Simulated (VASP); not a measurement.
# SnS2 in VASP: single point with PBE+D3(BJ)

Aim: the single point of SnS2 with PBE+D3(BJ).

Everything below comes from runs of VASP 6.6.1. Logs are shortened: lines on timing, memory, paths and dates and some standing lists are left out, and cuts for length are marked.

### Step 1. The cell of the first run

The cell holds a slab with vacuum, 3 atoms: a = 3.686 Å, b = 3.686 Å, c = 23.780 Å, α = 90.00°, β = 90.00°, γ = 120.00°.

### Step 2. Single point, PBE+D3(BJ)

INCAR reads:

```
  ALGO = Normal
  DIPOL = 0.5 0.5 0.385
  EDIFF = 1E-6
  ENCUT = 400
  GGA = PE
  GGA_COMPAT = F
  IDIPOL = 3
  ISIF = 2
  ISMEAR = 0
  IVDW = 12
  LASPH = T
  LCHARG = F
  LDIPOL = T
  LREAL = F
  LWAVE = F
  NBANDS = 20
  NELM = 120
  NELMDL = -8
  PREC = Accurate
  SIGMA = 0.04
```

KPOINTS reads:

```
k-points
0
Gamma
  12 12 1
```

POSCAR reads:

```
SnS2
1.0
    3.6856641042      0.0000000000      0.0000000000
   -1.8428320521      3.1918787440      0.0000000000
    0.0000000000      0.0000000000     23.7800000000
S Sn
2 1
Direct
    0.3333333333      0.6666666667      0.3230212571
    0.6666666667      0.3333333333      0.4473379203
    0.0000000000      0.0000000000      0.3850119055
```

Potentials or basis: VASP PAW PBE potentials, release 64 (S, Sn_d).

Launch:

```sh
$ cat potpaw_PBE.64/S/POTCAR potpaw_PBE.64/Sn_d/POTCAR > POTCAR
$ mpirun -np 1 vasp_std > vasp.out
```

OUTCAR:

```text
EDIFF = 1E-6
   ENCUT = 400
   GGA = PE
   ISIF = 2
   ISMEAR = 0
   IVDW = 12
   LASPH = T
   LREAL = F
   NELM = 120
   NELMDL = -8
   PREC = Accurate
 IVDW          = 12

 ion  position               nearest neighbor table
   1  0.333  0.667  0.323-   3 2.59   3 2.59   3 2.59
   2  0.667  0.333  0.447-   3 2.59   3 2.59   3 2.59
   3  0.000  0.000  0.385-   1 2.59   1 2.59   1 2.59   2 2.59   2 2.59   2 2.59

  LATTYP: Found a hexagonal cell.
 ALAT       =     3.6856641042
 C/A-ratio  =     6.4520258297

  Lattice vectors:

 A1 = (   3.6856641042,   0.0000000000,   0.0000000000)
 A2 = (  -1.8428320521,   3.1918787440,   0.0000000000)
 A3 = (   0.0000000000,   0.0000000000,  23.7800000000)

Analysis of symmetry for initial positions (statically):
=====================================================================
 Subroutine PRICEL returns:
 Original cell was already a primitive cell.

 Routine SETGRP: Setting up the symmetry group for a
 hexagonal supercell.

 Subroutine GETGRP returns: Found  6 space group operations
 (whereof  6 operations were pure point group operations)
 out of a pool of 24 trial point group operations.

The static configuration has the point symmetry C_3v.

Analysis of symmetry for dynamics (positions and initial velocities):
=====================================================================
 Subroutine PRICEL returns:
 Original cell was already a primitive cell.

 Routine SETGRP: Setting up the symmetry group for a
 hexagonal supercell.

 Subroutine GETGRP returns: Found  6 space group operations
 (whereof  6 operations were pure point group operations)
 out of a pool of 24 trial point group operations.

The dynamic configuration has the point symmetry C_3v.

 Subroutine INISYM returns: Found  6 space group operations
 (whereof  6 operations are pure point group operations),
 and found     1 'primitive' translations

----------------------------------------------------------------------------------------

                                     Primitive cell

  volume of cell :     279.7525

  direct lattice vectors                    reciprocal lattice vectors
     3.685664104  0.000000000  0.000000000     0.271321524  0.156647555  0.000000000
    -1.842832052  3.191878744  0.000000000     0.000000000  0.313295109  0.000000000
     0.000000000  0.000000000 23.780000000     0.000000000  0.000000000  0.042052145

  length of vectors
     3.685664104  3.685664104 23.780000000     0.313295109  0.313295109  0.042052145

  position of ions in fractional coordinates (direct lattice)
     0.333333333  0.666666667  0.323021257
     0.666666667  0.333333333  0.447337920
     0.000000000  0.000000000  0.385011906

  ion indices of the primitive-cell ions
   primitive index   ion index
                 1           1
                 2           2
                 3           3

----------------------------------------------------------------------------------------

 KPOINTS: k-points

Automatic generation of k-mesh.
 Grid dimensions read from file:
 generate k-points for:   12   12    1

 Generating k-lattice:

  Cartesian coordinates                     Fractional coordinates (reciprocal lattice)
     0.022610127  0.013053963  0.000000000     0.083333333  0.000000000  0.000000000
     0.000000000  0.026107926  0.000000000     0.000000000  0.083333333  0.000000000
     0.000000000  0.000000000  0.042052145     0.000000000  0.000000000  1.000000000

  Length of vectors
     0.026107926  0.026107926  0.042052145

  Shift w.r.t. Gamma in fractional coordinates (k-lattice)
     0.000000000  0.000000000  0.000000000

 Subroutine IBZKPT returns following result:
 ===========================================

 Found     19 irreducible k-points:

 Following reciprocal coordinates:
            Coordinates               Weight
  0.000000  0.000000  0.000000      1.000000
  0.083333  0.000000  0.000000      6.000000
  0.166667  0.000000  0.000000      6.000000
  0.250000  0.000000  0.000000      6.000000
  0.333333  0.000000  0.000000      6.000000
  0.416667  0.000000  0.000000      6.000000
[... 11 lines left out ...]
  0.333333  0.250000  0.000000     12.000000
  0.333333  0.333333  0.000000      2.000000
   k-points           NKPTS =     19   k-points in BZ     NKDIM =     19   number of bands    NBANDS=     20
   number of dos      NEDOS =    301   number of ions     NIONS =      3
   total plane-waves  NPLWV =  92160
   dimension x,y,z NGX =    24 NGY =   24 NGZ =  160
   dimension x,y,z NGXF=    48 NGYF=   48 NGZF=  320
   ions per type =               2   1
   NGX,Y,Z   is equivalent  to a cutoff of  10.83, 10.83, 11.19 a.u.
   NGXF,Y,Z  is equivalent  to a cutoff of  21.65, 21.65, 22.37 a.u.
 SYSTEM =  unknown system
   PREC   = accura    normal or accurate (medium, high low for compatibility)
   ISTART =      0    job   : 0-new  1-cont  2-samecut
   ICHARG =      2    charge: 1-file 2-atom 10-const
   ISPIN  =      1    spin polarized calculation?
   LNONCOLLINEAR =      F non collinear calculations
   LSORBIT =      F    spin-orbit coupling
   LASPH  =      T    aspherical Exc in radial PAW
   ENCUT  =  400.0 eV  29.40 Ry    5.42 a.u.   6.01  6.01 38.78*2*pi/ulx,y,z
   NELM   =    120;   NELMIN=  2; NELMDL= -8     # of ELM steps
   EDIFF  = 0.1E-05   stopping-criterion for ELM
   LREAL  =      F    real-space projection
   EDIFFG = 0.1E-04   stopping-criterion for IOM
   NSW    =      0    number of steps for IOM
   IBRION =     -1    ionic relax: 0-MD 1-quasi-New 2-CG
   NFREE  =      0    steps in history (QN), initial steepest desc. (CG)
   ISIF   =      2    stress and relaxation
   ISYM   =      2    0-nonsym 1-usesym 2-fastsym
   POTIM  = 0.5000    time-step for ionic-motion
   TEBEG  =    0.0;   TEEND  =   0.0 temperature during run
   PSTRESS=    0.0 pullay stress
   NELECT =      26.0000    total number of electrons
   NUPDOWN=      -1.0000    fix difference up-down
   EMIN   =  10.00;   EMAX   =-10.00  energy-range for DOS
   EFERMI =   0.00;   METHOD = LEGACY
   ISMEAR =     0;   SIGMA  =   0.04  broadening in eV -4-tet -1-fermi 0-gaus
   EFERMI_NEDOS =   21; number of points for ismear=-14 and -15
   IALGO  =     38    algorithm
   IMIX   =      4    mixing-type and parameters
     AMIX     =   0.40;   BMIX     =  1.00
     AMIX_MAG =   1.60;   BMIX_MAG =  1.00
  volume/ion in A,a.u.               =      93.25       629.29
  Fermi-wavevector in a.u.,A,eV,Ry     =   0.741551  1.401329  7.481824  0.549899
  Thomas-Fermi vector in A             =   1.836219
   LORBIT       =      0    0 simple, 1 ext, 2 COOP (PROOUT), +10 PAW based schemes
   GGA     = PE    functional components
   LHFCALC =     F    Hartree Fock is set to
   AEXX    =    0.0000 exact exchange contribution
   IVDW    =    12    specifies the selected vdW correction
   LEPSILON=     F    determine dielectric tensor
   LRPA    =     F    only Hartree local field effects (RPA)
 non-spin polarized calculation
 Gauss-broadening in eV      SIGMA  =   0.04
  energy-cutoff  :      400.00
  volume of cell :      279.75
 maximum number of plane-waves:      5142
   NGX = 13   NGY = 13   NGZ = 77

 dipolmoment           0.000000      0.000000     -0.000000 electrons x Angstroem

 number of electron      26.0000011 magnetization

 dipolmoment           0.000000      0.000000      0.001452 electrons x Angstroem

 Free energy of the ion-electron system (eV)
  ---------------------------------------------------
  ext. energy  EPLUGINS =         0.00000000
  ---------------------------------------------------
  free energy    TOTEN  =       -13.21221568 eV

  energy without entropy =      -13.21221568  energy(sigma->0) =      -13.21221568

 E-fermi :  -3.8318     XC(G=0):  -2.7884

 val. band max:       -4.0498760336   @ k =   0.1667   0.0000   0.0000
 cond. band min:      -2.4680299744   @ k =   0.5000   0.0000   0.0000
 fundamental gap:      1.5818460591
 Fermi energy:        -3.8318375859

 k-point     1 :       0.0000    0.0000    0.0000
  band No.  band energies     occupation
      1     -24.7931      2.00000
      2     -24.7931      2.00000
      3     -24.7557      2.00000
      4     -24.7314      2.00000
      5     -24.7314      2.00000
      6     -17.3650      2.00000
[... 12 lines left out ...]
     19       2.3747      0.00000
     20       2.9609      0.00000

 k-point     2 :       0.0833    0.0000    0.0000
  band No.  band energies     occupation
      1     -24.7969      2.00000
      2     -24.7893      2.00000
      3     -24.7528      2.00000
      4     -24.7340      2.00000
      5     -24.7312      2.00000
      6     -17.2904      2.00000
[... 12 lines left out ...]
     19       2.5313      0.00000
     20       3.0853      0.00000

 k-point     3 :       0.1667    0.0000    0.0000
  band No.  band energies     occupation
      1     -24.8085      2.00000
      2     -24.7798      2.00000
      3     -24.7465      2.00000
      4     -24.7383      2.00000
      5     -24.7296      2.00000
      6     -17.0705      2.00000
[... 12 lines left out ...]
     19       2.9330      0.00000
     20       3.4222      0.00000

 k-point     4 :       0.2500    0.0000    0.0000
  band No.  band energies     occupation
      1     -24.8259      2.00000
      2     -24.7702      2.00000
      3     -24.7513      2.00000
      4     -24.7292      2.00000
      5     -24.7240      2.00000
      6     -16.7205      2.00000
[... 314 lines left out ...]
 k-point    18 :       0.3333    0.2500    0.0000
  band No.  band energies     occupation
      1     -24.8307      2.00000
      2     -24.7948      2.00000
      3     -24.7430      2.00000
      4     -24.7217      2.00000
      5     -24.7064      2.00000
      6     -15.3339      2.00000
[... 12 lines left out ...]
     19       5.0675      0.00000
     20       5.3738      0.00000

 k-point    19 :       0.3333    0.3333    0.0000
  band No.  band energies     occupation
      1     -24.8137      2.00000
      2     -24.8127      2.00000
      3     -24.7303      2.00000
      4     -24.7303      2.00000
      5     -24.7095      2.00000
      6     -15.1066      2.00000
[... 12 lines left out ...]
     19       5.1633      0.00000
     20       5.1914      0.00000

------------------------ aborting loop because EDIFF is reached ----------------------------------------

 vacuum level on the upper side and lower side of the slab       (xc-potential included)         0.000        -0.021

 Edisp (eV)   -0.68841

 E8    (eV) :    -0.3019

  FORCE on cell =-STRESS in cart. coord.  units (eV):
  Direction    XX          YY          ZZ          XY          YZ          ZX
  --------------------------------------------------------------------------------------
  -------------------------------------------------------------------------------------
  Total      -0.44947    -0.44947    -0.08364     0.00000     0.00000     0.00000
  in kB      -2.57416    -2.57416    -0.47901     0.00000     0.00000     0.00000
  external pressure =       -1.88 kB  Pullay stress =        0.00 kB

 VOLUME and BASIS-vectors are now :
 -----------------------------------------------------------------------------
  energy-cutoff  :      400.00
  volume of cell :      279.75
      direct lattice vectors                 reciprocal lattice vectors
     3.685664104  0.000000000  0.000000000     0.271321524  0.156647555  0.000000000
    -1.842832052  3.191878744  0.000000000     0.000000000  0.313295109  0.000000000
     0.000000000  0.000000000 23.780000000     0.000000000  0.000000000  0.042052145

 POSITION                                       TOTAL-FORCE (eV/Angst)
 -----------------------------------------------------------------------------------
     -0.00000      2.12792      7.68145        -0.000000      0.000000     -0.019270
      1.84283      1.06396     10.63770         0.000000     -0.000000     -0.055970
      0.00000      0.00000      9.15558        -0.000000     -0.000000      0.075240
 -----------------------------------------------------------------------------------
    total drift:                                0.000000      0.000000      0.001594

  FREE ENERGIE OF THE ION-ELECTRON SYSTEM (eV)
  ---------------------------------------------------
  free  energy   TOTEN  =       -13.9006302342 eV

  energy  without entropy=      -13.9006302342  energy(sigma->0) =      -13.90063023

 vacuum level on the upper side and lower side of the slab         2.677         2.656
```

Run time: 2.7 min. Hardware: 1 thread of Intel Xeon 8481C, shared host; peak memory 0.32 GiB.

What came out:

```
Free energy                : -13.9006 eV
Largest force              : 0.075 eV/Å
Band gap on the k mesh     : 1.58 eV (least direct gap 1.82 eV)
Dispersion energy per atom : -0.229 eV
```

Forces in eV/Å, atoms in the order of the input:
```
S    0.000  0.000 -0.019
S    0.000  0.000 -0.056
Sn   0.000  0.000  0.075
```

Caveat: spin-orbit coupling is left out, which moves the levels of the heavy elements.
